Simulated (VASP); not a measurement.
The system is AlAs.

```
Al As
1.0
     0.00000    2.74284    2.74284
     2.74284    0.00000    2.74284
     2.74284    2.74284    0.00000
Al As
1 1
Direct
  0.00000 0.00000 0.00000
  0.25000 0.25000 0.25000
```

Program: VASP 6.6.1. Alike in all runs: task single point; level PBE; potentials or basis VASP PAW PBE potentials, release 64 (Al, As); no spin polarisation; cell as given; cutoff (eV) 500; smearing gaussian 0.01 eV.

Problem. Order these runs on this cell by their band gap on the k mesh, lowest first.
A. k mesh 4 × 4 × 4
B. k mesh 3 × 3 × 3
C. k mesh 2 × 2 × 2

Solution. C (1.07 eV), A (1.23 eV), B (1.85 eV).

Caveats: all runs use coarse meshes.

A k mesh can miss the band edges, odd and even meshes differently.

Time and hardware: 3 timed runs behind this (PBE single point; inputs of 2 atoms) took 4.6 to 5.8 s of wall time each, on one MPI rank of Intel Xeon 6975P-C. The hosts were shared with other jobs.
